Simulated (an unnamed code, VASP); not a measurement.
# One calculation of Sb, two programs

```xyz
3
Lattice="5.3556 0.0000 0.0000 -2.6778 4.6381 0.0000 0.0000 0.0000 3.2830" Properties=species:S:1:pos:R:3 pbc="T T T"
Sb    0.0000    0.0000    0.0000
Sb    0.0000    3.0921    1.6415
Sb    2.6778    1.5460    1.6415
```

Alike in both runs: task relaxation of cell and atoms; functional LDA; k mesh 7 × 7 × 10; occupations fermi-dirac, width 0.1 eV; no spin polarisation.

```csv
,VASP,unnamed code
version,VASP 6.6.1,unnamed code
potentials or method,"VASP PAW LDA potentials, release 64 (Sb), cutoff 600 eV","plane waves (420 eV) with PAW, scalar-relativistic"
valence electrons in the cell,15,45
```

|  | VASP | unnamed code | unnamed code less VASP |
| --- | --- | --- | --- |
| relaxed volume (Å³/atom) | 25.88 | 25.85 | -0.033 |
| relaxed cell length with the largest relative difference (Å) | 5.317 | 5.315 | -0.0027 |

LDA's correlation is that of Perdew and Zunger in VASP and of Perdew and Wang (1992) in the unnamed code. VASP's potentials hold 15 valence electrons a cell and the unnamed code's 45, so a difference there can come from the potentials and not from the codes.

Spin-orbit coupling is off throughout.

Run times:

|  | VASP | unnamed code |
| --- | --- | --- |
| wall time | not given | 22 s |
| run on | 1 core | 2 threads |
| processor | AMD EPYC 7R13 | Arm Neoverse V1 |
| launch command | `mpirun -np 1 vasp_std > vasp.out` | `dft run input.yaml --threads 2 --pin off --max-ram 5120MiB --backend cpu --events-out ev --progress --plain --runs-dir out` |

Each time is that of a single run on a shared host, so it is rough. The unnamed code's time covers its whole relaxation, of 6 steps. The unnamed code was a development build. These times show the scale of the cost.
